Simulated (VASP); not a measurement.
Crystal: CuO.

```
Cu O
1.0
     2.34185   -1.71130    0.00000
     2.34185    1.71130    0.00000
    -0.85003    0.00000    5.05787
Cu O
2 2
Cartesian
  0.7459 -0.8557 2.5289
  1.1709 0.8557 0.0000
  1.7043 0.2793 3.7934
  2.1293 -0.2793 1.2645
```

* Program: VASP 6.6.1
* Task: relaxation of cell and atoms
* Functional: PBEsol
* Potentials or basis: VASP PAW PBE potentials, release 64 (Cu, O)
* Cutoff: 600 eV
* k mesh: 10 × 10 × 5
* Occupations: fermi-dirac, width 0.05 eV
* Spin: no spin polarisation
* Hubbard terms: Cu d U = 5.3 eV

At the start: pressure -6.4 GPa; volume 10.13 Å³/atom.

**Question.** How do energy, volume and symmetry change on relaxing?

**Answer.** Over 36 steps the energy falls by 18.9 meV/atom and the volume is 10.40 Å³/atom (+2.6 %); space group C2/c (No. 15, to 0.1 Å) before and after.

Step by step:
```
step  energy change (eV)  largest force (eV/Å)  pressure (GPa)  volume (Å³)
   1              0.0000                0.2866           -6.37        40.54
   2             -0.0243                0.0247            4.78        38.22
   3             -0.0365                0.1263            0.32        39.04
   4             -0.0387                0.0865            0.31        39.10
   5             -0.0403                0.0286            0.25        39.18
   6             -0.0405                0.0007            0.33        39.22
   7             -0.0422                0.0074           -0.03        39.35
   8             -0.0463                0.0200           -0.79        39.75
   9             -0.0501                0.0376           -2.16        40.52
  10             -0.0512                0.0355           -1.98        40.53
  11             -0.0540                0.0308           -1.63        40.55
  12             -0.0584                0.0207           -0.87        40.59
  13             -0.0627                0.0000            0.75        40.63
  14             -0.0628                0.0024            1.09        40.64
  15             -0.0654                0.0072            0.67        40.84
  16             -0.0687                0.0210            0.04        41.19
  17             -0.0705                0.0302           -1.39        41.83
  18             -0.0706                0.0266           -0.68        41.56
  19             -0.0707                0.0277           -0.75        41.61
  20             -0.0722                0.0195           -0.52        41.55
  21             -0.0730                0.0122           -0.16        41.50
  22             -0.0731                0.0028            0.42        41.38
  23             -0.0733                0.0024            0.26        41.43
  24             -0.0733                0.0019            0.20        41.42
  25             -0.0733                0.0025            0.20        41.42
  26             -0.0735                0.0144           -0.15        41.49
  27             -0.0735                0.0093           -0.15        41.49
  28             -0.0736                0.0201           -0.05        41.46
  29             -0.0736                0.0269            0.08        41.43
  30             -0.0738                0.0207            0.20        41.44
  31             -0.0742                0.0081            0.09        41.46
  32             -0.0747                0.0193            0.03        41.50
  33             -0.0748                0.0296            0.01        41.52
  34             -0.0749                0.0271            0.09        41.53
  35             -0.0753                0.0179            0.09        41.55
  36             -0.0756                0.0005            0.08        41.59
```

Final structure:
```
CELL_PARAMETERS angstrom
2.09440 -1.95209 0.13043
2.09440 1.95209 0.13043
-0.46413 0.00000 5.05757
ATOMIC_POSITIONS crystal
Cu 0.50000 0.00000 0.50000
Cu 0.00000 0.50000 0.00000
O 0.49045 0.50955 0.75000
O 0.50955 0.49045 0.25000
```

Caveat: the PAW data sets were made with another functional, which shifts forces and pressure a little; U without spin polarisation on a metal has little footing.

Run time: the PBEsol+U cell relaxation behind this (4 atoms in its input) needed 41 min of wall time on one MPI rank of Intel Xeon 6975P-C (Granite Rapids). Launch command: `mpirun -np 1 vasp_std > vasp.out`. The host was shared with other jobs.
